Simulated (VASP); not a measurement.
# Ca4Dy (Im-3m) in VASP: single point with PBE

Aim: the single point of Ca4Dy with PBE.

Everything below comes from runs of VASP 6.6.1. Logs are shortened: lines on timing, memory, paths and dates and some standing lists are left out, and cuts for length are marked.

**1. The cell of the first run**

Symmetry: Im-3m, No. 229, cubic system. Conventional cell: a = 7.836 Å, b = 7.836 Å, c = 7.836 Å, α = 90.00°, β = 90.00°, γ = 90.00°. Ca (site symmetry -3m) has 2 Dy at 3.39 Å and 6 Ca at 3.92 Å within 4.5 Å. Within 4.5 Å of Dy (site symmetry m-3m) lie 8 Ca at 3.39 Å.

The cell was generated, and may not be a known phase.

**2. Single point, PBE**

The input, INCAR:

```
  ALGO = All
  EDIFF = 1E-6
  ENCUT = 690
  GGA = PE
  GGA_COMPAT = F
  ISEARCH = 1
  ISIF = 2
  ISMEAR = 0
  KPAR = 4
  LASPH = T
  LCHARG = F
  LMAXMIX = 6
  LREAL = F
  LWAVE = F
  NBANDS = 38
  NELM = 300
  PREC = Accurate
  SIGMA = 0.2
```

The input, KPOINTS:

```
k-points
0
Gamma
  4 4 4
```

The input, POSCAR:

```
Ca4Dy
1.0
   -3.9181710730      3.9181710730      3.9181710730
    3.9181710730     -3.9181710730      3.9181710730
    3.9181710730      3.9181710730     -3.9181710730
Ca Dy
4 1
Direct
    0.5000000000      0.5000000000      0.5000000000
    0.0000000000      0.0000000000      0.5000000000
    0.0000000000      0.5000000000      0.0000000000
    0.5000000000      0.0000000000      0.0000000000
    0.0000000000      0.0000000000      0.0000000000
```

Potentials or basis: VASP PAW PBE potentials, release 64 (Ca_sv, Dy).

Started as:

```console
$ cat potpaw_PBE.64/Ca_sv/POTCAR potpaw_PBE.64/Dy/POTCAR > POTCAR
$ mpirun -np 4 vasp_std > vasp.out
```

OUTCAR:

```text
EDIFF = 1E-6
   ENCUT = 690
   GGA = PE
   ISIF = 2
   ISMEAR = 0
   LASPH = T
   LREAL = F
   NELM = 300
   PREC = Accurate

 ion  position               nearest neighbor table
   1  0.500  0.500  0.500-
   2  0.000  0.000  0.500-
   3  0.000  0.500  0.000-
   4  0.500  0.000  0.000-
   5  0.000  0.000  0.000-

  LATTYP: Found a body centered cubic cell.
 ALAT       =     7.8363421460

  Lattice vectors:

 A1 = (  -3.9181710730,   3.9181710730,   3.9181710730)
 A2 = (   3.9181710730,  -3.9181710730,   3.9181710730)
 A3 = (   3.9181710730,   3.9181710730,  -3.9181710730)

Analysis of symmetry for initial positions (statically):
=====================================================================
 Subroutine PRICEL returns:
 Original cell was already a primitive cell.

 Routine SETGRP: Setting up the symmetry group for a
 body centered cubic supercell.

 Subroutine GETGRP returns: Found 48 space group operations
 (whereof 48 operations were pure point group operations)
 out of a pool of 48 trial point group operations.

The static configuration has the point symmetry O_h .

Analysis of symmetry for dynamics (positions and initial velocities):
=====================================================================
 Subroutine PRICEL returns:
 Original cell was already a primitive cell.

 Routine SETGRP: Setting up the symmetry group for a
 body centered cubic supercell.

 Subroutine GETGRP returns: Found 48 space group operations
 (whereof 48 operations were pure point group operations)
 out of a pool of 48 trial point group operations.

The dynamic configuration has the point symmetry O_h .

 Subroutine INISYM returns: Found 48 space group operations
 (whereof 48 operations are pure point group operations),
 and found     1 'primitive' translations

----------------------------------------------------------------------------------------

                                     Primitive cell

  volume of cell :     240.6081

  direct lattice vectors                    reciprocal lattice vectors
    -3.918171073  3.918171073  3.918171073     0.000000000  0.127610559  0.127610559
     3.918171073 -3.918171073  3.918171073     0.127610559  0.000000000  0.127610559
     3.918171073  3.918171073 -3.918171073     0.127610559  0.127610559  0.000000000

  length of vectors
     6.786471371  6.786471371  6.786471371     0.180468583  0.180468583  0.180468583

  position of ions in fractional coordinates (direct lattice)
     0.500000000  0.500000000  0.500000000
     0.000000000  0.000000000  0.500000000
     0.000000000  0.500000000  0.000000000
     0.500000000  0.000000000  0.000000000
     0.000000000  0.000000000  0.000000000

  ion indices of the primitive-cell ions
   primitive index   ion index
                 1           1
                 2           2
                 3           3
                 4           4
                 5           5

----------------------------------------------------------------------------------------

 KPOINTS: k-points

Automatic generation of k-mesh.
 Grid dimensions read from file:
 generate k-points for:    4    4    4

 Generating k-lattice:

  Cartesian coordinates                     Fractional coordinates (reciprocal lattice)
     0.000000000  0.031902640  0.031902640     0.250000000  0.000000000  0.000000000
     0.031902640  0.000000000  0.031902640     0.000000000  0.250000000  0.000000000
     0.031902640  0.031902640  0.000000000     0.000000000  0.000000000  0.250000000

  Length of vectors
     0.045117146  0.045117146  0.045117146

  Shift w.r.t. Gamma in fractional coordinates (k-lattice)
     0.000000000  0.000000000  0.000000000

 Subroutine IBZKPT returns following result:
 ===========================================

 Found      8 irreducible k-points:

 Following reciprocal coordinates:
            Coordinates               Weight
  0.000000  0.000000  0.000000      1.000000
  0.250000  0.000000  0.000000     12.000000
  0.500000  0.000000  0.000000      6.000000
  0.250000  0.250000  0.000000     24.000000
  0.250000  0.250000  0.250000      2.000000
 -0.250000  0.250000  0.250000      6.000000
  0.500000  0.500000  0.250000     12.000000
  0.500000  0.500000  0.500000      1.000000
   k-points           NKPTS =      8   k-points in BZ     NKDIM =      8   number of bands    NBANDS=     38
   number of dos      NEDOS =    301   number of ions     NIONS =      5
   total plane-waves  NPLWV = 216000
   dimension x,y,z NGX =    60 NGY =   60 NGZ =   60
   dimension x,y,z NGXF=   120 NGYF=  120 NGZF=  120
   ions per type =               4   1
   NGX,Y,Z   is equivalent  to a cutoff of  14.70, 14.70, 14.70 a.u.
   NGXF,Y,Z  is equivalent  to a cutoff of  29.40, 29.40, 29.40 a.u.
 SYSTEM =  unknown system
   PREC   = accura    normal or accurate (medium, high low for compatibility)
   ISTART =      0    job   : 0-new  1-cont  2-samecut
   ICHARG =      2    charge: 1-file 2-atom 10-const
   ISPIN  =      1    spin polarized calculation?
   LNONCOLLINEAR =      F non collinear calculations
   LSORBIT =      F    spin-orbit coupling
   LASPH  =      T    aspherical Exc in radial PAW
   ENCUT  =  690.0 eV  50.71 Ry    7.12 a.u.  14.54 14.54 14.54*2*pi/ulx,y,z
   NELM   =    300;   NELMIN=  2; NELMDL= -5     # of ELM steps
   EDIFF  = 0.1E-05   stopping-criterion for ELM
   LREAL  =      F    real-space projection
[... 7 lines left out ...]
   TEBEG  =    0.0;   TEEND  =   0.0 temperature during run
   PSTRESS=    0.0 pullay stress
   NELECT =      60.0000    total number of electrons
   NUPDOWN=      -1.0000    fix difference up-down
   EMIN   =  10.00;   EMAX   =-10.00  energy-range for DOS
   EFERMI =   0.00;   METHOD = LEGACY
   ISMEAR =     0;   SIGMA  =   0.20  broadening in eV -4-tet -1-fermi 0-gaus
   EFERMI_NEDOS =   21; number of points for ismear=-14 and -15
   IALGO  =     58    algorithm
   IMIX   =      4    mixing-type and parameters
     AMIX     =   0.40;   BMIX     =  1.00
     AMIX_MAG =   1.60;   BMIX_MAG =  1.00
  volume/ion in A,a.u.               =      48.12       324.74
  Fermi-wavevector in a.u.,A,eV,Ry     =   1.030438  1.947245 14.446699  1.061802
  Thomas-Fermi vector in A             =   2.164536
   LORBIT       =      0    0 simple, 1 ext, 2 COOP (PROOUT), +10 PAW based schemes
   GGA     = PE    functional components
   LHFCALC =     F    Hartree Fock is set to
   AEXX    =    0.0000 exact exchange contribution
   IVDW    =     0    specifies the selected vdW correction
   LEPSILON=     F    determine dielectric tensor
   LRPA    =     F    only Hartree local field effects (RPA)
 non-spin polarized calculation
 Gauss-broadening in eV      SIGMA  =   0.20
  energy-cutoff  :      690.00
  volume of cell :      240.61
 maximum number of plane-waves:      9941
 NGX is ok and might be reduce to    60

 number of electron      60.0000006 magnetization

 Free energy of the ion-electron system (eV)
  ---------------------------------------------------
  ext. energy  EPLUGINS =         0.00000000
  ---------------------------------------------------
  free energy    TOTEN  =        -9.25807520 eV

  energy without entropy =       -8.44325082  energy(sigma->0) =       -8.85066301

 E-fermi :   1.1317     XC(G=0):  -7.4043

 val. band max:        1.1280507899   @ k =   0.2500   0.0000   0.0000
 cond. band min:       1.1393046689   @ k =   0.5000   0.5000   0.2500
 fundamental gap:      0.0112538790
 Fermi energy:         1.1316745097

 k-point     1 :       0.0000    0.0000    0.0000
  band No.  band energies     occupation
      1     -44.0690      2.00000
      2     -40.9036      2.00000
      3     -40.8952      2.00000
      4     -40.8952      2.00000
      5     -40.8952      2.00000
      6     -21.9578      2.00000
[... 30 lines left out ...]
     37       2.5659      0.00000
     38       2.5658      0.00000

 k-point     2 :       0.2500    0.0000    0.0000
  band No.  band energies     occupation
      1     -44.0690      2.00000
      2     -40.9024      2.00000
      3     -40.8965      2.00000
      4     -40.8952      2.00000
      5     -40.8952      2.00000
      6     -21.9534      2.00000
[... 30 lines left out ...]
     37       2.3073      0.00000
     38       2.5316      0.00000

 k-point     3 :       0.5000    0.0000    0.0000
  band No.  band energies     occupation
      1     -44.0689      2.00000
      2     -40.8996      2.00000
      3     -40.8994      2.00000
      4     -40.8952      2.00000
      5     -40.8952      2.00000
      6     -21.9501      2.00000
[... 30 lines left out ...]
     37       2.4027      0.00000
     38       2.5297      0.00000

 k-point     4 :       0.2500    0.2500    0.0000
  band No.  band energies     occupation
      1     -44.0689      2.00000
      2     -40.9004      2.00000
      3     -40.8974      2.00000
      4     -40.8973      2.00000
      5     -40.8943      2.00000
      6     -21.9409      2.00000
[... 30 lines left out ...]
     37       2.3972      0.00000
     38       2.4165      0.00000

 k-point     5 :       0.2500    0.2500    0.2500
  band No.  band energies     occupation
      1     -44.0689      2.00000
      2     -40.8974      2.00000
      3     -40.8974      2.00000
      4     -40.8974      2.00000
      5     -40.8972      2.00000
      6     -21.9090      2.00000
[... 30 lines left out ...]
     37       2.8351      0.00000
     38       2.7893      0.00000

 k-point     6 :      -0.2500    0.2500    0.2500
  band No.  band energies     occupation
      1     -44.0689      2.00000
      2     -40.9016      2.00000
      3     -40.8974      2.00000
      4     -40.8974      2.00000
      5     -40.8930      2.00000
      6     -21.9472      2.00000
[... 30 lines left out ...]
     37       2.2694      0.00000
     38       2.2762      0.00000

 k-point     7 :       0.5000    0.5000    0.2500
  band No.  band energies     occupation
      1     -44.0689      2.00000
      2     -40.8996      2.00000
      3     -40.8995      2.00000
      4     -40.8983      2.00000
      5     -40.8921      2.00000
      6     -21.9418      2.00000
[... 30 lines left out ...]
     37       2.3159      0.00000
     38       2.4364      0.00000

 k-point     8 :       0.5000    0.5000    0.5000
  band No.  band energies     occupation
      1     -44.0688      2.00000
      2     -40.8996      2.00000
      3     -40.8996      2.00000
      4     -40.8996      2.00000
      5     -40.8908      2.00000
      6     -21.9396      2.00000
[... 30 lines left out ...]
     37       2.6767      0.00000
     38       2.6698      0.00000

------------------------ aborting loop because EDIFF is reached ----------------------------------------

  FORCE on cell =-STRESS in cart. coord.  units (eV):
  Direction    XX          YY          ZZ          XY          YZ          ZX
  --------------------------------------------------------------------------------------
  -------------------------------------------------------------------------------------
  Total        1.3465009      1.3465009      1.3465009      0.0000000     -0.0000000      0.0000000
  in kB        8.9661718      8.9661718      8.9661718      0.0000000     -0.0000000      0.0000000
  external PRESSURE =       8.9661718 kB  Pullay stress =       0.0000000 kB

 VOLUME and BASIS-vectors are now :
 -----------------------------------------------------------------------------
  energy-cutoff  :      690.00
  volume of cell :      240.61
      direct lattice vectors                 reciprocal lattice vectors
    -3.918171073  3.918171073  3.918171073     0.000000000  0.127610559  0.127610559
     3.918171073 -3.918171073  3.918171073     0.127610559  0.000000000  0.127610559
     3.918171073  3.918171073 -3.918171073     0.127610559  0.127610559  0.000000000

 POSITION                                       TOTAL-FORCE (eV/Angst)
 -----------------------------------------------------------------------------------
      1.95909      1.95909      1.95909        -0.000000     -0.000000      0.000000
      1.95909      1.95909     -1.95909        -0.000000      0.000000     -0.000000
      1.95909     -1.95909      1.95909        -0.000000     -0.000000     -0.000000
     -1.95909      1.95909      1.95909         0.000000      0.000000      0.000000
      0.00000      0.00000      0.00000        -0.000000      0.000000      0.000000
 -----------------------------------------------------------------------------------
    total drift:                               -0.000000     -0.000000      0.000000

  FREE ENERGIE OF THE ION-ELECTRON SYSTEM (eV)
  ---------------------------------------------------
  free  energy   TOTEN  =        -9.2580751980 eV

  energy  without entropy=       -8.4432552515  energy(sigma->0) =       -8.85066522
```

Run time: 10 min. Hardware: 4 MPI ranks of Intel Xeon Platinum 8559C (Emerald Rapids), shared host; peak memory 0.65 GiB.

What came out:

* Free energy: -9.2581 eV
* Pressure: 0.9 GPa
* Band gap on the k mesh: zero (bands 30 and 31 overlap by 0.01 eV)

Caveat: spin-orbit coupling is left out, which moves the levels of the heavy elements; semilocal functionals describe open f shells poorly, which spoils levels, moments and volumes.
